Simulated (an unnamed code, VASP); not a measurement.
# SiC: VASP beside the unnamed code

The input INCAR:

```
PREC = Accurate
ENCUT = 520
EDIFF = 1E-6
ISMEAR = 0
SIGMA = 0.05
LREAL = F
LASPH = T
NELM = 100
ALGO = Normal
ISIF = 2
LWAVE = F
LCHARG = F
GGA = PE
NBANDS = 26
```

File KPOINTS:

```
Automatic mesh
0
Gamma
  10 10 3
```

Contents of POSCAR:

```
SiC
1.0
   -3.0759982064      0.0000000000      0.0000000000
   -1.5379991032     -2.6638925888      0.0000000000
   -2.6913446307     -1.5538485470     10.0960000000
Si C
4 4
Direct
   -0.0479990417     -0.0479990417      0.6537500000
    0.2436509583      0.2436509583      0.1537500000
    0.1395092917      0.1395092917      0.9037500000
    0.4311592917      0.4311592917      0.4037500000
   -0.1602842917     -0.1602842917      0.8462500000
    0.1313657083      0.1313657083      0.3462500000
    0.6105240417      0.6105240417      0.0962500000
    0.3188740417      0.3188740417      0.5962500000
```

Input for the unnamed code:

```yaml
crystal:
  lattice:
    - [-3.0759982064, 0.0, 0.0]
    - [-1.5379991032, -2.6638925888, 0.0]
    - [-2.6913446307, -1.553848547, 10.096]
  atoms:
    - { symbol: Si, position: [-0.0479990417, -0.0479990417, 0.65375] }
    - { symbol: Si, position: [0.2436509583, 0.2436509583, 0.15375] }
    - { symbol: Si, position: [0.1395092917, 0.1395092917, 0.90375] }
    - { symbol: Si, position: [0.4311592917, 0.4311592917, 0.40375] }
    - { symbol: C, position: [-0.1602842917, -0.1602842917, 0.84625] }
    - { symbol: C, position: [0.1313657083, 0.1313657083, 0.34625] }
    - { symbol: C, position: [0.6105240417, 0.6105240417, 0.09625] }
    - { symbol: C, position: [0.3188740417, 0.3188740417, 0.59625] }
basis:
  ecutwfc: 420
kpoints:
  mp_grid: { grid: [10, 10, 3] }
hamiltonian:
  xc: pbe
scf:
  occupations: { method: gaussian, width: 0.05 }
output:
  forces: true
  stress: true
  eigenvalues: true
```

Alike in both runs: task single point; functional PBE; k mesh 10 × 10 × 3; occupations gaussian, width 0.05 eV; no spin polarisation.

|  | VASP | unnamed code |
| --- | --- | --- |
| version | VASP 6.6.1 | unnamed code |
| potentials or method | VASP PAW PBE potentials, release 64 (Si, C) | scalar-relativistic, plane waves, PAW |
| plane-wave cutoff (eV) | 520 | 420 |
| valence electrons in the cell | 32 | 32 |

VASP gave:

```
gap on the k mesh at the Fermi level (eV)                     : 0.12
least direct gap on the mesh (eV)                             : 0.57
pressure (GPa)                                                : 3.5
traceless stress, the component that is largest in VASP (GPa) : 7.08
rms of the force components (eV/Å)                            : 0.574
```

Estimate the unnamed code's values.

gap on the k mesh at the Fermi level (eV): 0.12; least direct gap on the mesh (eV): 0.58; pressure (GPa): 3.6; traceless stress, the component that is largest in VASP (GPa): 7.06; rms of the force components (eV/Å): 0.575.

Atom by atom the forces differ by 0.004 eV/Å (rms over components).

Time and hardware:

|  | VASP | unnamed code |
| --- | --- | --- |
| wall time | not given | 7.8 s |
| run on | 1 core | 2 threads |
| processor | AMD EPYC 9755 | Arm Neoverse V1 |
| launch command | `mpirun -np 1 vasp_std > vasp.out` | `dft run input.yaml --threads 2 --pin off --max-ram 5120MiB --backend cpu --events-out ev --progress --plain --runs-dir out` |

Each run was timed once on a shared host, so it is rough. A time includes anything else that the run computed. The unnamed code was a development build.
